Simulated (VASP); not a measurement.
**Zn24O23 (a cell with a defect): single point with PBE**

The system is Zn24O23 (a cell with a defect).

```
CELL_PARAMETERS angstrom
-3.27939 5.68007 5.29323
-3.27939 -5.68007 5.29323
6.55878 0.00000 5.29323
ATOMIC_POSITIONS crystal
Zn 0.30404 0.63737 0.47070
Zn 0.66613 0.49777 0.33137
Zn 0.00238 0.83235 0.67048
Zn 0.16444 0.49804 0.83279
Zn 0.49902 0.83715 0.16905
Zn 0.16470 0.99946 0.33111
Zn 0.50382 0.33572 0.66569
Zn 0.83810 0.66714 0.00079
Zn 0.83412 0.17143 0.50047
Zn 0.33381 0.16746 0.00477
Zn 0.66501 0.99834 0.83168
Zn 0.00005 0.33339 0.16672
Zn 0.33202 0.49466 0.16351
Zn 0.67107 0.32904 0.00329
Zn 0.99685 0.66535 0.32799
Zn 0.16133 0.33018 0.49869
Zn 0.50962 0.63945 0.87911
Zn 0.16788 0.83508 0.00290
Zn 0.50175 0.16957 0.33455
Zn 0.83624 0.50121 0.66842
Zn 0.83662 0.00440 0.16238
Zn 0.30611 0.04578 0.67629
Zn 0.71244 0.84296 0.47278
Zn 0.99571 0.16995 0.83773
O 0.79141 0.62405 0.46025
O 0.12544 0.95983 0.79553
O 0.29072 0.62691 0.95807
O 0.62650 0.96219 0.29211
O 0.29358 0.12474 0.45739
O 0.62886 0.45877 0.79317
O 0.95996 0.79562 0.12650
O 0.95983 0.29329 0.62895
O 0.46228 0.29316 0.12662
O 0.79072 0.12406 0.95739
O 0.12829 0.46163 0.29496
O 0.46030 0.62691 0.29033
O 0.79417 0.46095 0.12593
O 0.12367 0.79364 0.46024
O 0.29357 0.45700 0.62697
O 0.62718 0.79353 0.96113
O 0.29388 0.96009 0.12732
O 0.62676 0.29398 0.46055
O 0.96065 0.62722 0.79343
O 0.95927 0.12750 0.29429
O 0.46020 0.12780 0.79384
O 0.79447 0.96051 0.62687
O 0.12762 0.29260 0.96084
```

This cell differs from its parent crystal: atoms taken out, then relaxed in part.

| Quantity | Value |
| --- | --- |
| Program | VASP 6.6.1 |
| Task | single point |
| Functional | PBE |
| Potentials or basis | VASP PAW PBE potentials, release 64 (Zn, O) |
| Cutoff | 520 eV |
| k mesh | 3 × 3 × 3 |
| Occupations | gaussian, width 0.01 eV |
| Spin | no spin polarisation |

* Largest force: 0.042 eV/Å

Forces on the atoms (eV/Å):
```
Zn   0.000  0.000  0.027
Zn   0.000 -0.005  0.004
Zn  -0.005 -0.006  0.000
Zn  -0.005  0.003  0.004
Zn  -0.003  0.007  0.000
Zn   0.005  0.003  0.004
Zn   0.007 -0.001  0.000
Zn  -0.002 -0.006 -0.003
Zn   0.006  0.001 -0.003
Zn  -0.004  0.004 -0.003
Zn   0.000  0.000  0.001
Zn   0.000  0.000  0.011
Zn  -0.006 -0.005  0.012
Zn  -0.010 -0.009  0.001
Zn   0.008 -0.002  0.012
Zn  -0.002  0.008  0.012
Zn  -0.025 -0.015 -0.007
Zn  -0.001  0.002 -0.004
Zn   0.002 -0.001 -0.004
Zn  -0.002 -0.002 -0.004
Zn   0.012 -0.004  0.001
Zn  -0.001  0.029 -0.007
Zn   0.025 -0.014 -0.007
Zn  -0.003  0.013  0.001
O    0.021  0.028 -0.023
O    0.032 -0.010 -0.014
O    0.014 -0.033 -0.023
O   -0.025 -0.023 -0.014
O   -0.035  0.004 -0.023
O   -0.007  0.033 -0.014
O   -0.004 -0.008  0.000
O    0.009  0.000  0.000
O   -0.005  0.007  0.000
O    0.000  0.000 -0.018
O    0.000  0.000 -0.014
O   -0.033  0.017 -0.001
O   -0.005 -0.003 -0.001
O    0.002 -0.037 -0.001
O    0.031  0.020 -0.001
O   -0.009 -0.004  0.034
O   -0.003 -0.001  0.000
O    0.001  0.003  0.000
O    0.003 -0.002  0.000
O    0.005 -0.003 -0.001
O    0.001  0.009  0.034
O    0.007 -0.006  0.034
O    0.000  0.006 -0.001
```

Levels at points of the mesh, in eV from the Fermi level:
| k point | band 209 | band 210 | band 211 | band 212 | band 213 | band 214 | band 215 | band 216 |
| --- | --- | --- | --- | --- | --- | --- | --- | --- |
| (0.00, 0.00, 0.00) | -0.77 | -0.14 | -0.07 | -0.07 | 0.55 | 3.12 | 3.92 | 3.92 |

Wall time 5.4 min on 1 × NVIDIA H100 80GB with 1 thread of AMD EPYC 7R13 Processor (Zen 3), with other jobs on the host, peak memory 1.9 GiB.

Caveat: the cell carries a net charge on a neutralising background, which shifts energy and pressure; the cell differs from its parent crystal (atoms taken out, then relaxed in part); the cell is charged against a uniform background, so pressure and absolute levels hang on convention.
